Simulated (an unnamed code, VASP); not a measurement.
# One calculation of AsO, two programs

The input INCAR:

```
ALGO = Normal
EDIFF = 1E-7
EDIFFG = -0.04
ENCUT = 600
GGA = PE
IBRION = 2
ISIF = 3
ISMEAR = 0
LASPH = True
LCHARG = False
LREAL = False
LWAVE = False
NELM = 80
NSW = 90
PREC = Accurate
SIGMA = 0.1
```

File KPOINTS:

```
k-points
0
Gamma
  6 6 6
```

File POSCAR:

```
AsO
1.0
    3.3808453200      0.0000000000      0.0000000000
    0.0000000000      3.3808453200      0.0000000000
    0.0000000000      0.0000000000      3.3808453200
As O
1 1
Direct
    0.0000000000      0.0000000000      0.0000000000
    0.5000000000      0.5000000000      0.5000000000
```

Input for the unnamed code:

```yaml
crystal:
  lattice:
    - [3.38084532, 0.0, 0.0]
    - [0.0, 3.38084532, 0.0]
    - [0.0, 0.0, 3.38084532]
  atoms:
    - { symbol: As, position: [0.0, 0.0, 0.0] }
    - { symbol: O, position: [0.5, 0.5, 0.5] }
basis:
  ecutwfc: 420
kpoints:
  mp_grid: { grid: [6, 6, 6] }
hamiltonian:
  xc: pbe
scf:
  occupations: { method: gaussian, width: 0.1 }
  lower_state_search: "off"
output:
  forces: true
  stress: true
  eigenvalues: true
relax:
  adjacent_minimum: "off"
  f_tol: 0.04
  max_steps: 70
  cell: { stress_tol: 0.4 }
```

Change from the starting cell: species swapped into the ZrIr type (Pm-3m, No. 221).

Alike in both runs: task relaxation of cell and atoms; functional PBE; k mesh 6 × 6 × 6; occupations gaussian, width 0.1 eV; no spin polarisation.

|  | VASP | unnamed code |
| --- | --- | --- |
| version | VASP 6.6.1 | unnamed code |
| potentials or method | VASP PAW PBE potentials, release 64 (As, O), cutoff 600 eV | scalar-relativistic, plane waves, PAW |
| valence electrons in the cell | 11 | 21 |

The unnamed code gave:

| Quantity | Value |
| --- | --- |
| gap on the k mesh at the Fermi level, each at its own relaxed structure (eV) | none |
| relaxed volume (Å³/atom) | 12.24 |
| relaxed length of the cell vector where the two differ most in proportion (Å) | 2.904 |

Question: Which values does VASP return?

Answer: gap on the k mesh at the Fermi level, each at its own relaxed structure (eV): none; relaxed volume (Å³/atom): 12.26; relaxed length of the cell vector where the two differ most in proportion (Å): 2.905.

A gap of «none» marks a metal or a gap that the smearing closes. VASP's potentials hold 11 valence electrons a cell and the unnamed code's 21, so a difference there can come from the potentials and not from the codes.

Noted on VASP's run: the volume moved by over 15 %.

Time and hardware:

|  | unnamed code | VASP |
| --- | --- | --- |
| wall time | 6.6 s | not given |
| run on | 1 thread | 1 core |
| processor | Intel Xeon at 2.7 GHz | Intel Xeon 8259CL |
| launch command | `dft run input.yaml --threads 1 --pin off --max-ram 2560MiB --backend cpu --events-out ev --progress --plain --runs-dir out` | `mpirun -np 1 vasp_std > vasp.out` |

Each time is that of a single run on a host shared with other jobs, which can slow it. The unnamed code's time covers its whole relaxation, of 8 steps. The unnamed code was a development build. These times show the scale of the cost.
